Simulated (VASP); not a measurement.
# SiCl3 (P6_3/m) in VASP: relaxation of cell and atoms with PBE

Aim: the relaxation of cell and atoms of SiCl3 with PBE.

Program: VASP 6.6.1. These are calculated values, not measurements. Logs are shortened: lines on timing, memory, paths and dates and some standing lists are left out, and cuts for length are marked.

## Step 1: The cell of the first run

Symmetry: P6_3/m, No. 176, hexagonal system. Conventional cell: a = 7.024 Å, b = 7.024 Å, c = 7.260 Å, α = 90.00°, β = 90.00°, γ = 120.00°. Within 2.8 Å of Si (site symmetry -6) lie 3 Cl at 2.13 Å. Within 2.8 Å of Cl (site symmetry m) lie 1 Si at 2.13 Å.

## Step 2: Relaxation of cell and atoms, PBE

Contents of INCAR:

```
PREC = Accurate ; ENCUT = 600
EDIFF = 1E-6 ; ISMEAR = 0
SIGMA = 0.1 ; LREAL = False
LASPH = True ; NELM = 100
ALGO = Normal ; ISIF = 3
LWAVE = False ; LCHARG = False
GGA = PE ; IBRION = 2
NSW = 100 ; EDIFFG = -0.01
```

Contents of KPOINTS:

```
regular mesh
0
Gamma
  6 6 6
```

Contents of POSCAR:

```
SiCl3
1.0
    7.0241683173      0.0000000000      0.0000000000
   -3.5120841587      6.0831082033      0.0000000000
    0.0000000000      0.0000000000      7.2598587884
Si Cl
2 6
Direct
    0.3333333333      0.6666666667      0.2500000000
    0.6666666667      0.3333333333      0.7500000000
    0.0229834053      0.3706646026      0.2500000000
    0.6523188027      0.0229834053      0.7500000000
    0.6293353974      0.6523188027      0.2500000000
    0.9770165947      0.6293353974      0.7500000000
    0.3476811973      0.9770165947      0.2500000000
    0.3706646026      0.3476811973      0.7500000000
```

Potentials or basis: VASP PAW PBE potentials, release 64 (Si, Cl).

The run is started by

```
$ cat potpaw_PBE.64/Si/POTCAR potpaw_PBE.64/Cl/POTCAR > POTCAR
$ mpirun -np 1 vasp_std > vasp.out
```

OUTCAR:

```text
PREC = Accurate
   ENCUT = 600
   EDIFF = 1E-6
   ISMEAR = 0
   LREAL = False
   LASPH = True
   NELM = 100
   ISIF = 3
   GGA = PE
   IBRION = 2
   NSW = 100
   EDIFFG = -0.01

 ion  position               nearest neighbor table
   1  0.333  0.667  0.250-   7 2.13   3 2.13   5 2.13
   2  0.667  0.333  0.750-   4 2.13   6 2.13   8 2.13
   3  0.023  0.371  0.250-   1 2.13
   4  0.652  0.023  0.750-   2 2.13
   5  0.629  0.652  0.250-   1 2.13
   6  0.977  0.629  0.750-   2 2.13
   7  0.348  0.977  0.250-   1 2.13
   8  0.371  0.348  0.750-   2 2.13

  LATTYP: Found a hexagonal cell.
 ALAT       =     7.0241683173
 C/A-ratio  =     1.0335542174

  Lattice vectors:

 A1 = (   7.0241683173,   0.0000000000,   0.0000000000)
 A2 = (  -3.5120841587,   6.0831082033,   0.0000000000)
 A3 = (   0.0000000000,   0.0000000000,   7.2598587884)

Analysis of symmetry for initial positions (statically):
=====================================================================
 Subroutine PRICEL returns:
 Original cell was already a primitive cell.

 Routine SETGRP: Setting up the symmetry group for a
 hexagonal supercell.

 Subroutine GETGRP returns: Found 12 space group operations
 (whereof  6 operations were pure point group operations)
 out of a pool of 24 trial point group operations.

The static configuration has the point symmetry S_6 .
 The point group associated with its full space group is C_6h.

Analysis of symmetry for dynamics (positions and initial velocities):
=====================================================================
 Subroutine PRICEL returns:
 Original cell was already a primitive cell.

 Routine SETGRP: Setting up the symmetry group for a
 hexagonal supercell.

 Subroutine GETGRP returns: Found 12 space group operations
 (whereof  6 operations were pure point group operations)
 out of a pool of 24 trial point group operations.

The dynamic configuration has the point symmetry S_6 .
 The point group associated with its full space group is C_6h.

 Subroutine INISYM returns: Found 12 space group operations
 (whereof  6 operations are pure point group operations),
 and found     1 'primitive' translations

----------------------------------------------------------------------------------------

                                     Primitive cell

[... 122 lines left out ...]
     AMIX_MAG =   1.60;   BMIX_MAG =  1.00
  volume/ion in A,a.u.               =      38.78       261.67
  Fermi-wavevector in a.u.,A,eV,Ry     =   0.890940  1.683633 10.799960  0.793775
  Thomas-Fermi vector in A             =   2.012696
   LORBIT       =      0    0 simple, 1 ext, 2 COOP (PROOUT), +10 PAW based schemes
   GGA     = PE    functional components
   LHFCALC =     F    Hartree Fock is set to
   AEXX    =    0.0000 exact exchange contribution
   IVDW    =     0    specifies the selected vdW correction
   LEPSILON=     F    determine dielectric tensor
   LRPA    =     F    only Hartree local field effects (RPA)
 conjugate gradient relaxation of ions
 non-spin polarized calculation
 Gauss-broadening in eV      SIGMA  =   0.10
  energy-cutoff  :      600.00
  volume of cell :      310.20
 maximum number of plane-waves:     10416
   NGX = 29   NGY = 29   NGZ = 29

--------------------------------------- Ionic step        1  -------------------------------------------

 number of electron      50.0000005 magnetization

 Free energy of the ion-electron system (eV)
  ---------------------------------------------------
  ext. energy  EPLUGINS =         0.00000000
  ---------------------------------------------------
  free energy    TOTEN  =       -26.04872958 eV

  energy without entropy =      -25.98646439  energy(sigma->0) =      -26.01759699

------------------------ aborting loop because EDIFF is reached ----------------------------------------

  FORCE on cell =-STRESS in cart. coord.  units (eV):
  Direction    XX          YY          ZZ          XY          YZ          ZX
  --------------------------------------------------------------------------------------
  -------------------------------------------------------------------------------------
  Total       -0.1491697     -0.1491697     -0.0138257      0.0000000      0.0000000      0.0000000
  in kB       -0.7704467     -0.7704467     -0.0714085      0.0000001      0.0000000      0.0000000
  external PRESSURE =      -0.5374340 kB  Pullay stress =       0.0000000 kB
[... 107 lines left out ...]
  FREE ENERGIE OF THE ION-ELECTRON SYSTEM (eV)
  ---------------------------------------------------
  free  energy   TOTEN  =       -26.0490879549 eV

  energy  without entropy=      -25.9872461008  energy(sigma->0) =      -26.01816703

[... ionic steps 4 to 7 ...]

--------------------------------------- Ionic step        8  -------------------------------------------

 number of electron      50.0000003 magnetization

------------------------ aborting loop because EDIFF is reached ----------------------------------------
[... 79 lines left out ...]
--------------------------------------- Ionic step       10  -------------------------------------------

 number of electron      50.0000003 magnetization

 Free energy of the ion-electron system (eV)
  ---------------------------------------------------
  ext. energy  EPLUGINS =         0.00000000
  ---------------------------------------------------
  free energy    TOTEN  =       -26.05284364 eV

  energy without entropy =      -25.99189332  energy(sigma->0) =      -26.02236848

 E-fermi :   0.5065     XC(G=0):  -6.3315

 val. band max:        0.4951409495   @ k =   0.1667   0.1667   0.5000
 cond. band min:       0.5072285139   @ k =   0.3333  -0.0000   0.5000
 fundamental gap:      0.0120875644
 Fermi energy:         0.5065123654

 k-point     1 :       0.0000    0.0000    0.0000
  band No.  band energies     occupation
      1     -16.6476      2.00000
      2     -16.5466      2.00000
      3     -16.0654      2.00000
      4     -16.0654      2.00000
      5     -16.0337      2.00000
      6     -16.0337      2.00000
[... 781 lines left out ...]
     29       4.0895      0.00000
     30       4.0923      0.00000

 [... further k-points ...]

------------------------ aborting loop because EDIFF is reached ----------------------------------------

  FORCE on cell =-STRESS in cart. coord.  units (eV):
  Direction    XX          YY          ZZ          XY          YZ          ZX
  --------------------------------------------------------------------------------------
  -------------------------------------------------------------------------------------
  Total       -0.0094453     -0.0094453     -0.0307668      0.0000000      0.0000000      0.0000000
  in kB       -0.0471573     -0.0471573     -0.1536090      0.0000002      0.0000000      0.0000000
  external PRESSURE =      -0.0826412 kB  Pullay stress =       0.0000000 kB
[... 23 lines left out ...]
  FREE ENERGIE OF THE ION-ELECTRON SYSTEM (eV)
  ---------------------------------------------------
  free  energy   TOTEN  =       -26.0528436447 eV

  energy  without entropy=      -25.9918933184  energy(sigma->0) =      -26.02236848

 reached required accuracy - stopping structural energy minimisation
```

CONTCAR:

```text
SiCl3
   1.00000000000000
     7.1606188689681538   -0.0000000412357234    0.0000000000000000
    -3.5803093988258046    6.2012778680264020   -0.0000000000000000
     0.0000000000000000    0.0000000000000000    7.2267783624738957
  Si              Cl
     2     6
Direct
     0.3333333332999970    0.6666666667000030    0.2500000000000000
     0.6666666667000030    0.3333333332999970    0.7500000000000000
     0.0294135701001724    0.3768072460917680    0.2500000000000000
     0.6526063240084039    0.0294135701001715    0.7500000000000000
     0.6231927539082314    0.6526063240084036    0.2500000000000000
     0.9705864298998275    0.6231927539082321    0.7500000000000000
     0.3473936759915963    0.9705864298998285    0.2500000000000000
     0.3768072460917687    0.3473936759915964    0.7500000000000000

  0.00000000E+00  0.00000000E+00  0.00000000E+00
  0.00000000E+00  0.00000000E+00  0.00000000E+00
  0.00000000E+00  0.00000000E+00  0.00000000E+00
  0.00000000E+00  0.00000000E+00  0.00000000E+00
  0.00000000E+00  0.00000000E+00  0.00000000E+00
  0.00000000E+00  0.00000000E+00  0.00000000E+00
  0.00000000E+00  0.00000000E+00  0.00000000E+00
  0.00000000E+00  0.00000000E+00  0.00000000E+00
```

Wall time 60 min (1 thread of Intel Xeon 8259CL, shared host); peak memory 0.64 GiB.

Results:

- Free energy: -26.0528 eV
- Relaxed volume: 40.11 Å³/atom
- Relaxed cell: a = 7.161 Å, b = 7.161 Å, c = 7.227 Å, α = 90.00°, β = 90.00°, γ = 120.00°
- Space group after relaxing (to 0.1 Å): P6_3/m (No. 176)
- Energy gained by relaxing: 0.5 meV/atom
- Ionic steps: 10
- Pressure after relaxing: 0.0 GPa
- Largest force after relaxing: 0.004 eV/Å
- Band gap on the k mesh: zero (bands 25 and 26 overlap by 0.10 eV)

Forces in eV/Å, atoms in the order of the input:
```
Si   0.000  0.000  0.000
Si   0.000  0.000  0.000
Cl   0.000  0.004  0.000
Cl  -0.003  0.002  0.000
Cl  -0.004 -0.002  0.000
Cl   0.000 -0.004  0.000
Cl   0.003 -0.002  0.000
Cl   0.004  0.002  0.000
```

Step by step:
| step | energy change (eV) | largest force (eV/Å) | pressure (GPa) | volume (Å³) |
| --- | --- | --- | --- | --- |
| 1 | 0.0000 | 0.0500 | -0.05 | 310.20 |
| 2 | -0.0003 | 0.0046 | 0.07 | 309.62 |
| 3 | -0.0004 | 0.0116 | 0.03 | 309.79 |
| 4 | -0.0005 | 0.0114 | 0.03 | 310.02 |
| 5 | -0.0009 | 0.0096 | 0.03 | 310.72 |
| 6 | -0.0017 | 0.0068 | 0.03 | 312.12 |
| 7 | -0.0029 | 0.0020 | 0.02 | 314.93 |
| 8 | -0.0041 | 0.0122 | 0.03 | 320.57 |
| 9 | 0.0008 | 0.1439 | -0.32 | 323.87 |
| 10 | -0.0041 | 0.0041 | -0.01 | 320.91 |

Final structure:
```
Si Cl
1.0
     7.16062    0.00000    0.00000
    -3.58031    6.20128    0.00000
     0.00000    0.00000    7.22678
Si Cl
2 6
Cartesian
  0.0000 4.1342 1.8067
  3.5803 2.0671 5.4201
  -1.1385 2.3367 1.8067
  4.5678 0.1824 5.4201
  2.1259 4.0470 1.8067
  4.7188 3.8646 5.4201
  -0.9874 6.0189 1.8067
  1.4544 2.1543 5.4201
```

Caveat: this functional lacks dispersion, which binds layers or chains, so the pressure and a relaxed spacing across them are unreliable.
